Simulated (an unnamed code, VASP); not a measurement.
MgO: VASP beside the unnamed code

INCAR

```
SYSTEM = MgO
PREC = Accurate
ENCUT = 520
EDIFF = 1E-6
ISMEAR = 0
SIGMA = 0.05
LREAL = .FALSE.
LASPH = .TRUE.
NELM = 120
ALGO = Normal
ISIF = 2
LWAVE = .FALSE.
LCHARG = .TRUE.
LDIPOL = .TRUE.
IDIPOL = 3
DIPOL = 0.5 0.5 0.383
GGA = PE
IVDW = 12
LELF = .TRUE.
LVHAR = .TRUE.
LVACPOTAV = .TRUE.
NBANDS = 16
GGA_COMPAT = .FALSE.
NELMDL = -8
```

KPOINTS

```
regular mesh
0
G
  9 9 1
  0 0 0
```

The input POSCAR:

```
MgO
1.0
    3.2945170974      0.0000000000      0.0000000000
   -1.6472585487      2.8531354995      0.0000000000
    0.0000000000      0.0000000000     17.5000000000
Mg O
2 2
Direct
    0.3333333333      0.6666666667      0.2571428571
    0.6666666667      1.3333333333      0.5085714286
    0.6666666667      0.3333333333      0.2571428571
    1.0000000000      1.0000000000      0.5085714286
```

Input for the unnamed code:

```yaml
crystal:
  lattice:
    - [3.2945170974, 0.0, 0.0]
    - [-1.6472585487, 2.8531354995, 0.0]
    - [0.0, 0.0, 17.5]
  atoms:
    - { symbol: Mg, position: [0.3333333333, 0.6666666667, 0.2571428571] }
    - { symbol: O, position: [0.6666666667, 0.3333333333, 0.2571428571] }
    - { symbol: Mg, position: [0.6666666667, 1.3333333333, 0.5085714286] }
    - { symbol: O, position: [1.0, 1.0, 0.5085714286] }
basis:
  ecutwfc: 420
kpoints:
  mp_grid: { grid: [9, 9, 1] }
hamiltonian:
  xc: pbe
  pseudopotentials: { kind: paw, paw: { folder: soft_1 } }
  dispersion: d3bj
scf:
  occupations: { method: gaussian, width: 0.05 }
output:
  forces: true
  eigenvalues: true
  write_density: true
  write_potential: true
  elf: true
  volumetric_format: npy
efield:
  axis: 3
  dipole_correction: true
  ramp_width: 0.04
```

Alike in both runs: task single point; functional PBE; dispersion D3(BJ); k mesh 9 × 9 × 1; occupations gaussian, width 0.05 eV; no spin polarisation.

|  | VASP | unnamed code |
| --- | --- | --- |
| version | VASP 6.6.1 | unnamed code |
| potentials or method | VASP PAW PBE potentials, release 64 (Mg, O), cutoff 520 eV | scalar-relativistic, plane waves, PAW |
| valence electrons in the cell | 16 | 32 |

The unnamed code gave:

```
gap on the k mesh at the Fermi level (eV) : 3.03
least direct gap on the mesh (eV)         : 3.35
rms of the force components (eV/Å)        : 0.034
```

**Question.** Estimate VASP's values.

**Answer.** gap on the k mesh at the Fermi level (eV): 3.02; least direct gap on the mesh (eV): 3.34; rms of the force components (eV/Å): 0.034.

VASP's potentials hold 16 valence electrons a cell and the unnamed code's 32, so a difference there can come from the potentials and not from the codes. The unnamed code's warnings: xc potential rough in thin density.

Cost of the runs:

- unnamed code: 2.4 s of wall time on 1 thread of an Intel Xeon 6975P-C (Granite Rapids), started by `dft run input.yaml --threads 1 --pin off --max-ram 3072MiB --backend cpu --events-out ev --progress --plain --runs-dir out`.

Each time is that of a single run on a shared host, so it is rough. A run may also have computed things that aren't shown. The unnamed code was a development build. These times show the scale of the cost.
